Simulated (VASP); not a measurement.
Here is a VASP 6.6.1 calculation.

The input INCAR:

```
SYSTEM = CrBr2
ALGO = Normal
EDIFF = 1E-6
ENCUT = 500
GGA = CA
GGA_COMPAT = .FALSE.
ISIF = 2
ISMEAR = 0
ISPIN = 2
LASPH = .TRUE.
LCHARG = .FALSE.
LDAU = .TRUE.
LDAUJ = 0.9 0
LDAUL = 2 -1
LDAUPRINT = 1
LDAUTYPE = 1
LDAUU = 5 0
LMAXMIX = 4
LORBIT = 11
LREAL = .FALSE.
LWAVE = .FALSE.
MAGMOM = 4 0 0
NBANDS = 24
NELM = 200
PREC = Accurate
SIGMA = 0.05
```

Contents of KPOINTS:

```
k-points
0
G
  5 5 5
  0 0 0
```

File POSCAR:

```
CrBr2
1.0
    0.0000000000      3.3075303600      3.3075303600
    3.3075303600      0.0000000000      3.3075303600
    3.3075303600      3.3075303600      0.0000000000
Cr Br
1 2
Direct
    0.0000000000      0.0000000000      0.0000000000
    0.2500000000      0.2500000000      0.2500000000
    0.7500000000      0.7500000000      0.7500000000
```

Potentials or basis: VASP PAW LDA potentials, release 64 (Cr_pv, Br).

Run with:

```console
$ cat potpaw_LDA.64/Cr_pv/POTCAR potpaw_LDA.64/Br/POTCAR > POTCAR
$ mpirun -np 1 vasp_std > vasp.out
```

What does it give for the band gap on the k mesh?

Zero (filled and empty bands overlap).

What does it give for the pressure?

-1.3 GPa.

Predict the site moments.

Cr +3.98; Br -0.13 μB.

Eigenvalues of the final occupation matrices:
```csv
site,spin,trace,eigenvalues
site 1 d,1,4.06,0.75 0.75 0.75 0.90 0.90
site 1 d,2,0.12,0.01 0.01 0.04 0.04 0.04
```

Caveat: an empty level that is flat over the whole mesh can mark a ghost state of the potentials, or a narrow d or f band. The state reached can hang on the start; a lower one may exist.

Timing: the LDA+U single point behind this (3 atoms in its input) took 31 s (wall time) on one MPI rank of Intel Xeon 8481C. The machine was shared, so the time is rough.
